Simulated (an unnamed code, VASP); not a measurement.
**Two plane-wave programs on Tl3I2**

```
CELL_PARAMETERS angstrom
5.00022 0.00000 0.00000
-2.50011 4.33031 0.00000
0.00000 0.00000 7.77952
ATOMIC_POSITIONS crystal
Tl 0.00000 0.00000 0.00000
Tl 0.33333 0.66667 0.64500
Tl 0.66667 0.33333 0.35500
I 0.33333 0.66667 0.24500
I 0.66667 0.33333 0.75500
```

Alike in both runs: task relaxation of cell and atoms; functional PBE; k mesh 6 × 6 × 2; occupations gaussian, width 0.1 eV; no spin polarisation.

|  | VASP | unnamed code |
| --- | --- | --- |
| version | VASP 6.6.1 | unnamed code |
| potentials or method | VASP PAW PBE potentials, release 64 (Tl_d, I), cutoff 500 eV | scalar-relativistic, plane waves, PAW |
| valence electrons in the cell | 53 | 73 |

|  | VASP | unnamed code | unnamed code less VASP |
| --- | --- | --- | --- |
| gap on the k mesh at the Fermi level, each at its own relaxed structure (eV) | none | none | - |
| relaxed volume (Å³/atom) | 45.00 | 42.54 | -2.461 |
| relaxed length of the cell vector where the two differ most in proportion (Å) | 8.244 | 10.585 | +2.3412 |

A gap of «none» marks a metal or a gap that the smearing closes. One of these differences is far larger than is usual between the two programs; its cause wasn't traced. VASP's potentials hold 53 valence electrons a cell and the unnamed code's 73, so a difference there can come from the potentials and not from the codes.

The k mesh is coarse, so the values compare programs but aren't converged. Spin-orbit coupling is off throughout. Noted on VASP's run: the volume moved by over 15 %.

Time and hardware:

|  | VASP | unnamed code |
| --- | --- | --- |
| wall time | not given | 165 s |
| run on | 1 core | 1 thread |
| processor | Intel Xeon 6975P-C (Granite Rapids) | AMD EPYC 7R43 (Zen 3) |
| launch command | `mpirun -np 1 vasp_std > vasp.out` | `dft run input.yaml --threads 1 --pin off --max-ram 2560MiB --backend cpu --events-out ev --progress --plain --runs-dir out` |

Each time is that of a single run on a shared host, so it is rough. The unnamed code's time covers its whole relaxation, of 18 steps. The unnamed code was a development build.
